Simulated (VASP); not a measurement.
# SnS2 in VASP: single point with PBE+D3(BJ)

Aim: the single point of SnS2 with PBE+D3(BJ).

All numbers are computed with VASP 6.6.1; they aren't measurements. Logs are shortened: lines on timing, memory, paths and dates and some standing lists are left out, and cuts for length are marked.

## 1. The cell of the first run

The cell holds a slab with vacuum, 12 atoms: a = 3.669 Å, b = 3.669 Å, c = 37.437 Å, α = 90.00°, β = 90.00°, γ = 120.00°.

## 2. Single point, PBE+D3(BJ)

INCAR

```
PREC = Accurate
ENCUT = 520
EDIFF = 1E-7
ISMEAR = 0
SIGMA = 0.05
LREAL = False
LASPH = True
NELM = 80
ALGO = Normal
ISIF = 2
LWAVE = False
LCHARG = False
LDIPOL = True
IDIPOL = 3
DIPOL = 0.5 0.5 0.500
GGA = PE
IVDW = 12
NBANDS = 64
```

KPOINTS

```
regular mesh
0
Gamma
  9 9 1
```

POSCAR

```
SnS2
1.0
    3.6685057156      0.0000000000      0.0000000000
   -1.8342528578      3.1770191436      0.0000000000
    0.0000000000      0.0000000000     37.4369269609
S Sn
8 4
Direct
    0.0000000000      0.0000000000      0.2270485505
    0.6666666667      0.3333333333      0.3060589579
    0.0000000000      0.0000000000      0.3826793810
    0.3333333333      0.6666666667      0.4616897884
    0.0000000000      0.0000000000      0.5383340539
    0.6666666667      0.3333333333      0.6173410932
    0.0000000000      0.0000000000      0.6940365122
    0.3333333333      0.6666666667      0.7731482856
    0.3333333333      0.6666666667      0.2665909645
    0.6666666667      0.3333333333      0.4222217951
    0.3333333333      0.6666666667      0.5778654651
    0.6666666667      0.3333333333      0.7335833610
```

Potentials or basis: VASP PAW PBE potentials, release 64 (S, Sn_d).

Command:

```console
cat potpaw_PBE.64/S/POTCAR potpaw_PBE.64/Sn_d/POTCAR > POTCAR
mpirun -np 1 vasp_std > vasp.out
```

OUTCAR:

```text
PREC = Accurate
   ENCUT = 520
   EDIFF = 1E-7
   ISMEAR = 0
   LREAL = False
   LASPH = True
   NELM = 80
   ISIF = 2
   GGA = PE
   IVDW = 12
 IVDW          = 12

 ion  position               nearest neighbor table
   1  0.000  0.000  0.227-   9 2.58   9 2.58   9 2.58
   2  0.667  0.333  0.306-   9 2.58   9 2.58   9 2.58
   3  0.000  0.000  0.383-  10 2.58  10 2.58  10 2.58
   4  0.333  0.667  0.462-  10 2.58  10 2.58  10 2.58
   5  0.000  0.000  0.538-  11 2.58  11 2.58  11 2.58
   6  0.667  0.333  0.617-  11 2.58  11 2.58  11 2.58
   7  0.000  0.000  0.694-  12 2.58  12 2.58  12 2.58
   8  0.333  0.667  0.773-  12 2.58  12 2.58  12 2.58
   9  0.333  0.667  0.267-   2 2.58   2 2.58   2 2.58   1 2.58   1 2.58   1 2.58
  10  0.667  0.333  0.422-   4 2.58   4 2.58   4 2.58   3 2.58   3 2.58   3 2.58
  11  0.333  0.667  0.578-   6 2.58   6 2.58   6 2.58   5 2.58   5 2.58   5 2.58
  12  0.667  0.333  0.734-   7 2.58   7 2.58   7 2.58   8 2.58   8 2.58   8 2.58

  LATTYP: Found a hexagonal cell.
 ALAT       =     3.6685057156
 C/A-ratio  =    10.2049526056

  Lattice vectors:

 A1 = (   3.6685057156,   0.0000000000,   0.0000000000)
 A2 = (  -1.8342528578,   3.1770191436,   0.0000000000)
 A3 = (   0.0000000000,   0.0000000000,  37.4369269609)

Analysis of symmetry for initial positions (statically):
=====================================================================
 Subroutine PRICEL returns:
 Original cell was already a primitive cell.

 Routine SETGRP: Setting up the symmetry group for a
 hexagonal supercell.

 Subroutine GETGRP returns: Found  6 space group operations
 (whereof  6 operations were pure point group operations)
 out of a pool of 24 trial point group operations.

The static configuration has the point symmetry C_3v.

Analysis of symmetry for dynamics (positions and initial velocities):
=====================================================================
 Subroutine PRICEL returns:
 Original cell was already a primitive cell.

 Routine SETGRP: Setting up the symmetry group for a
 hexagonal supercell.

 Subroutine GETGRP returns: Found  6 space group operations
 (whereof  6 operations were pure point group operations)
 out of a pool of 24 trial point group operations.

The dynamic configuration has the point symmetry C_3v.

 Subroutine INISYM returns: Found  6 space group operations
 (whereof  6 operations are pure point group operations),
 and found     1 'primitive' translations

----------------------------------------------------------------------------------------

                                     Primitive cell

  volume of cell :     436.3241

  direct lattice vectors                    reciprocal lattice vectors
     3.668505716  0.000000000  0.000000000     0.272590553  0.157380229  0.000000000
    -1.834252858  3.177019144  0.000000000     0.000000000  0.314760458  0.000000000
     0.000000000  0.000000000 37.436926961     0.000000000  0.000000000  0.026711594

  length of vectors
     3.668505716  3.668505716 37.436926961     0.314760458  0.314760458  0.026711594

  position of ions in fractional coordinates (direct lattice)
     0.000000000  0.000000000  0.227048551
     0.666666667  0.333333333  0.306058958
     0.000000000  0.000000000  0.382679381
     0.333333333  0.666666667  0.461689788
     0.000000000  0.000000000  0.538334054
     0.666666667  0.333333333  0.617341093
     0.000000000  0.000000000  0.694036512
     0.333333333  0.666666667  0.773148286
     0.333333333  0.666666667  0.266590964
     0.666666667  0.333333333  0.422221795
     0.333333333  0.666666667  0.577865465
     0.666666667  0.333333333  0.733583361

  ion indices of the primitive-cell ions
   primitive index   ion index
                 1           1
                 2           2
                 3           3
                 4           4
                 5           5
                 6           6
                 7           7
                 8           8
                 9           9
                10          10
                11          11
                12          12

----------------------------------------------------------------------------------------

 KPOINTS: regular mesh

Automatic generation of k-mesh.
 Grid dimensions read from file:
 generate k-points for:    9    9    1

 Generating k-lattice:

  Cartesian coordinates                     Fractional coordinates (reciprocal lattice)
     0.030287839  0.017486692  0.000000000     0.111111111 -0.000000000  0.000000000
     0.000000000  0.034973384  0.000000000     0.000000000  0.111111111  0.000000000
     0.000000000  0.000000000  0.026711594     0.000000000  0.000000000  1.000000000

  Length of vectors
     0.034973384  0.034973384  0.026711594

  Shift w.r.t. Gamma in fractional coordinates (k-lattice)
     0.000000000  0.000000000  0.000000000

 Subroutine IBZKPT returns following result:
 ===========================================

 Found     12 irreducible k-points:

 Following reciprocal coordinates:
            Coordinates               Weight
  0.000000  0.000000  0.000000      1.000000
  0.111111 -0.000000  0.000000      6.000000
  0.222222 -0.000000  0.000000      6.000000
  0.333333 -0.000000  0.000000      6.000000
  0.444444 -0.000000  0.000000      6.000000
  0.111111  0.111111  0.000000      6.000000
  0.222222  0.111111  0.000000     12.000000
  0.333333  0.111111  0.000000     12.000000
  0.444444  0.111111  0.000000      6.000000
  0.222222  0.222222  0.000000      6.000000
  0.333333  0.222222  0.000000     12.000000
  0.333333  0.333333  0.000000      2.000000
   k-points           NKPTS =     12   k-points in BZ     NKDIM =     12   number of bands    NBANDS=     64
   number of dos      NEDOS =    301   number of ions     NIONS =     12
   total plane-waves  NPLWV = 219520
   dimension x,y,z NGX =    28 NGY =   28 NGZ =  280
   dimension x,y,z NGXF=    56 NGYF=   56 NGZF=  560
   ions per type =               8   4
   NGX,Y,Z   is equivalent  to a cutoff of  12.69, 12.69, 12.43 a.u.
   NGXF,Y,Z  is equivalent  to a cutoff of  25.38, 25.38, 24.87 a.u.
 SYSTEM =  unknown system
   PREC   = accura    normal or accurate (medium, high low for compatibility)
   ISTART =      0    job   : 0-new  1-cont  2-samecut
   ICHARG =      2    charge: 1-file 2-atom 10-const
   ISPIN  =      1    spin polarized calculation?
   LNONCOLLINEAR =      F non collinear calculations
   LSORBIT =      F    spin-orbit coupling
   LASPH  =      T    aspherical Exc in radial PAW
   ENCUT  =  520.0 eV  38.22 Ry    6.18 a.u.   6.82  6.82 69.61*2*pi/ulx,y,z
   NELM   =     80;   NELMIN=  2; NELMDL= -5     # of ELM steps
   EDIFF  = 0.1E-06   stopping-criterion for ELM
   LREAL  =      F    real-space projection
   EDIFFG = 0.1E-05   stopping-criterion for IOM
   NSW    =      0    number of steps for IOM
   IBRION =     -1    ionic relax: 0-MD 1-quasi-New 2-CG
   NFREE  =      0    steps in history (QN), initial steepest desc. (CG)
   ISIF   =      2    stress and relaxation
   ISYM   =      2    0-nonsym 1-usesym 2-fastsym
   POTIM  = 0.5000    time-step for ionic-motion
   TEBEG  =    0.0;   TEEND  =   0.0 temperature during run
   PSTRESS=    0.0 pullay stress
   NELECT =     104.0000    total number of electrons
   NUPDOWN=      -1.0000    fix difference up-down
   EMIN   =  10.00;   EMAX   =-10.00  energy-range for DOS
   EFERMI =   0.00;   METHOD = LEGACY
   ISMEAR =     0;   SIGMA  =   0.05  broadening in eV -4-tet -1-fermi 0-gaus
   EFERMI_NEDOS =   21; number of points for ismear=-14 and -15
   IALGO  =     38    algorithm
   IMIX   =      4    mixing-type and parameters
     AMIX     =   0.40;   BMIX     =  1.00
     AMIX_MAG =   1.60;   BMIX_MAG =  1.00
  volume/ion in A,a.u.               =      36.36       245.37
  Fermi-wavevector in a.u.,A,eV,Ry     =   1.015039  1.918146 14.018148  1.030305
  Thomas-Fermi vector in A             =   2.148302
   LORBIT       =      0    0 simple, 1 ext, 2 COOP (PROOUT), +10 PAW based schemes
   GGA     = PE    functional components
   LHFCALC =     F    Hartree Fock is set to
   AEXX    =    0.0000 exact exchange contribution
   IVDW    =    12    specifies the selected vdW correction
   LEPSILON=     F    determine dielectric tensor
   LRPA    =     F    only Hartree local field effects (RPA)
 non-spin polarized calculation
 Gauss-broadening in eV      SIGMA  =   0.05
  energy-cutoff  :      520.00
  volume of cell :      436.32
 maximum number of plane-waves:     11798
 NGX is ok and might be reduce to    28
   NGX = 13   NGY = 13   NGZ =139

 number of electron     103.9999982 magnetization

 dipolmoment           0.000000      0.000000     -0.003669 electrons x Angstroem

 Free energy of the ion-electron system (eV)
  ---------------------------------------------------
  ext. energy  EPLUGINS =         0.00000000
  ---------------------------------------------------
  free energy    TOTEN  =       -52.67091795 eV

  energy without entropy =      -52.67091795  energy(sigma->0) =      -52.67091795

 E-fermi :   0.6410     XC(G=0):  -6.2714

 val. band max:        0.4161774801   @ k =   0.1111   0.1111   0.0000
 cond. band min:       1.7226463177   @ k =   0.4444  -0.0000   0.0000
 fundamental gap:      1.3064688376
 Fermi energy:         0.6410012711

 k-point     1 :       0.0000    0.0000    0.0000
  band No.  band energies     occupation
      1     -20.5235      2.00000
      2     -20.5235      2.00000
      3     -20.5088      2.00000
      4     -20.5088      2.00000
      5     -20.4895      2.00000
      6     -20.4895      2.00000
[... 793 lines left out ...]
     63       6.7297      0.00000
     64       7.1840      0.00000

------------------------ aborting loop because EDIFF is reached ----------------------------------------

 vacuum level on the upper side and lower side of the slab       (xc-potential included)        -0.153        -0.097

 Edisp (eV)   -3.62285

 E8    (eV) :    -1.5052

  FORCE on cell =-STRESS in cart. coord.  units (eV):
  Direction    XX          YY          ZZ          XY          YZ          ZX
  --------------------------------------------------------------------------------------
  -------------------------------------------------------------------------------------
  Total      -0.27664    -0.27664    -0.08704     0.00000    -0.00000     0.00000
  in kB      -1.01581    -1.01581    -0.31963     0.00000    -0.00000     0.00000
  external pressure =       -0.78 kB  Pullay stress =        0.00 kB

 VOLUME and BASIS-vectors are now :
 -----------------------------------------------------------------------------
  energy-cutoff  :      520.00
  volume of cell :      436.32
      direct lattice vectors                 reciprocal lattice vectors
     3.668505716  0.000000000  0.000000000     0.272590553  0.157380229  0.000000000
    -1.834252858  3.177019144  0.000000000     0.000000000  0.314760458  0.000000000
     0.000000000  0.000000000 37.436926961     0.000000000  0.000000000  0.026711594

 POSITION                                       TOTAL-FORCE (eV/Angst)
 -----------------------------------------------------------------------------------
      0.00000      0.00000      8.50000         0.000000      0.000000     -0.017026
      1.83425      1.05901     11.45791        -0.000000      0.000000      0.014668
      0.00000      0.00000     14.32634         0.000000      0.000000      0.011430
     -0.00000      2.11801     17.28425        -0.000000      0.000000     -0.004140
      0.00000      0.00000     20.15357         0.000000     -0.000000      0.005968
      1.83425      1.05901     23.11135        -0.000000      0.000000     -0.007012
      0.00000      0.00000     25.98259         0.000000     -0.000000      0.008131
     -0.00000      2.11801     28.94430         0.000000     -0.000000     -0.007595
     -0.00000      2.11801      9.98035         0.000000      0.000000     -0.002575
      1.83425      1.05901     15.80669         0.000000      0.000000     -0.004881
     -0.00000      2.11801     21.63351         0.000000      0.000000      0.000382
      1.83425      1.05901     27.46311         0.000000     -0.000000      0.002650
 -----------------------------------------------------------------------------------
    total drift:                                0.000000     -0.000000     -0.000084

  FREE ENERGIE OF THE ION-ELECTRON SYSTEM (eV)
  ---------------------------------------------------
  free  energy   TOTEN  =       -56.2937723198 eV

  energy  without entropy=      -56.2937723198  energy(sigma->0) =      -56.29377232

 vacuum level on the upper side and lower side of the slab         6.906         6.963
```

Run time: 9.2 min. Hardware: 1 thread of Intel Xeon Platinum 8488C (Sapphire Rapids), shared host; peak memory 0.64 GiB.

What came out:

```
Free energy                : -56.2938 eV
Largest force              : 0.017 eV/Å
Band gap on the k mesh     : 1.31 eV (least direct gap 1.58 eV)
Dispersion energy per atom : -0.302 eV
```

Forces on the atoms (eV/Å):
```
S    0.000  0.000 -0.017
S    0.000  0.000  0.015
S    0.000  0.000  0.011
S    0.000  0.000 -0.004
S    0.000  0.000  0.006
S    0.000  0.000 -0.007
S    0.000  0.000  0.008
S    0.000  0.000 -0.008
Sn   0.000  0.000 -0.003
Sn   0.000  0.000 -0.005
Sn   0.000  0.000  0.000
Sn   0.000  0.000  0.003
```

Caveat: spin-orbit coupling is left out, which moves the levels of the heavy elements.
